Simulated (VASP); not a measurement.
Runs of VASP 6.6.1 on Sn. The structure is that of space group I4/mmm (No. 139), or close to it. The cells are those of the table. 

```csv
task,level,potentials or basis,spin,cell,k mesh,cutoff (eV),smearing,grid for exact exchange (PRECFOCK),share of exact exchange,screening parameter,gap on the mesh (eV),pressure (GPa),relaxed volume (Å³/atom)
relaxation of cell and atoms,PBEsol,"VASP PAW PBE potentials, release 64 (Sn_d)",off,"relaxed from a = 3.406 Å, angles 119.1, 117.2, 93.3°, 1 atom",11 × 11 × 11,600,fermi-dirac 0.05 eV,-,-,-,none,0.0,(b)
relaxation of cell and atoms,RPBE,"VASP PAW PBE potentials, release 64 (Sn_d)",off,"relaxed from a = 3.406 Å, angles 119.1, 117.2, 93.3°, 1 atom",11 × 11 × 11,600,fermi-dirac 0.05 eV,-,-,-,none,0.0,28.87
relaxation of cell and atoms,RPBE+D4,"VASP PAW PBE potentials, release 64 (Sn_d)",off,"relaxed from a = 3.406 Å, angles 119.1, 117.2, 93.3°, 1 atom",11 × 11 × 11,600,fermi-dirac 0.05 eV,-,-,-,none,0.0,26.65
single point,PBE0,"VASP PAW PBE potentials, release 64 (Sn_d)",off,"a = 3.451 Å, angles 119.1, 117.2, 93.3°, 1 atom",6 × 6 × 6,520,fermi-dirac 0.05 eV,Normal,0.25,-,none,-3.0,-
relaxation of cell and atoms,LDA,"VASP PAW LDA potentials, release 64 (Sn_d)",off,"relaxed from a = 3.406 Å, angles 119.1, 117.2, 93.3°, 1 atom",11 × 11 × 11,600,fermi-dirac 0.05 eV,-,-,-,none,0.0,(a)
single point,PBE,"VASP PAW PBE potentials, release 64 (Sn_d)","non-collinear, zero start, SOC","a = 3.406 Å, angles 119.1, 117.2, 93.3°, 1 atom",9 × 9 × 9,520,fermi-dirac 0.1 eV,-,-,-,-,-0.9,-
single point,PBE-based screened hybrid with 25 % exact exchange,"VASP PAW PBE potentials, release 64 (Sn_d)",off,"a = 3.406 Å, angles 119.1, 117.2, 93.3°, 1 atom",6 × 6 × 6,400,fermi-dirac 0.05 eV,Normal,0.25,0.3 1/Å,none,-1.3,-
relaxation of cell and atoms,RPBE+D3(BJ),"VASP PAW PBE potentials, release 64 (Sn_d)",off,"relaxed from a = 3.406 Å, angles 119.1, 117.2, 93.3°, 1 atom",11 × 11 × 11,600,fermi-dirac 0.05 eV,-,-,-,none,0.0,20.84
```

Question: Fill in the values left out.

Answer: (a) 25.94; (b) 26.59.

Caveats: some runs use coarse meshes; spin-orbit coupling is left out, which moves the levels of the heavy elements (at least some runs); the PAW data sets were made with another functional, which shifts forces and pressure a little (at least some runs); the volume moved by over 15 % at a fixed basis, so the end points are rough (at least some runs); the dispersion term is far too large for a dense solid, which distorts pressure and volume (at least some runs).

A k mesh can miss the band edges, and rows without SOC leave out spin-orbit coupling on Sn.

A gap of «none» marks levels without a gap at the run's occupations.

Wall-clock times, where recorded: LDA cell relaxation, 7.8 min; PBEsol cell relaxation, 8.4 min; PBE single point with spin-orbit coupling, 8.6 min; RPBE+D4 cell relaxation, 12 min; RPBE cell relaxation, 13 min; RPBE+D3(BJ) cell relaxation, 20 min; PBE0 single point, 93 min. They ran on one MPI rank of various AMD EPYC and Intel Xeon processors. Launch command of the longest: `mpirun -np 1 vasp_std > vasp.out`. The times give a sense of scale, and aren't a controlled comparison. The hosts were shared, so the times are rough.
